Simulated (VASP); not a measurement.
In: single point with PBEsol

Crystal: In.

```xyz
1
Lattice="-1.6530 1.6530 2.3371 1.6530 -1.6530 2.3371 1.6530 1.6530 -2.3371" Properties=species:S:1:pos:R:3 pbc="T T T"
In    0.0000    0.0000    0.0000
```

This isn't the form of In at room conditions, which is tetragonal.

| Item | Value |
| --- | --- |
| Program | VASP 6.6.1 |
| Task | single point |
| Functional | PBEsol |
| Potentials or basis | VASP PAW PBE potentials, release 64 (In_d) |
| Cutoff | 500 eV |
| k mesh | 10 × 10 × 10 |
| Occupations | fermi-dirac, width 0.05 eV |
| Spin | no spin polarisation |

```yaml
Pressure: 0.0 GPa
Band_gap_on_the_k_mesh: zero (an odd number of electrons rules out a gap without spin polarisation)
```

Levels at points of the mesh, in eV from the Fermi level:
| k point | band 3 | band 4 | band 5 | band 6 | band 7 | band 8 | band 9 | band 10 |
| --- | --- | --- | --- | --- | --- | --- | --- | --- |
| (0.00, 0.00, 0.00) | -14.50 | -14.31 | -14.31 | -9.66 | 10.84 | 10.84 | 10.84 | 11.65 |
| (0.50, 0.00, 0.00) | -14.49 | -14.14 | -14.14 | -4.28 | -3.43 | 8.63 | 8.64 | 10.95 |
| (0.50, 0.50, 0.00) | -14.16 | -14.10 | -14.10 | -2.23 | -1.99 | 4.14 | 4.14 | 7.57 |
| (0.50, 0.50, 0.50) | -14.16 | -14.10 | -14.10 | -2.23 | -1.98 | 4.14 | 4.14 | 7.57 |

It took 14 s on 1 thread of Intel Xeon 8481C, on a shared host, peak memory 0.15 GiB.

Caveat: the PAW data sets were made with another functional, which shifts forces and pressure a little; spin-orbit coupling is left out, which moves the levels of the heavy elements.
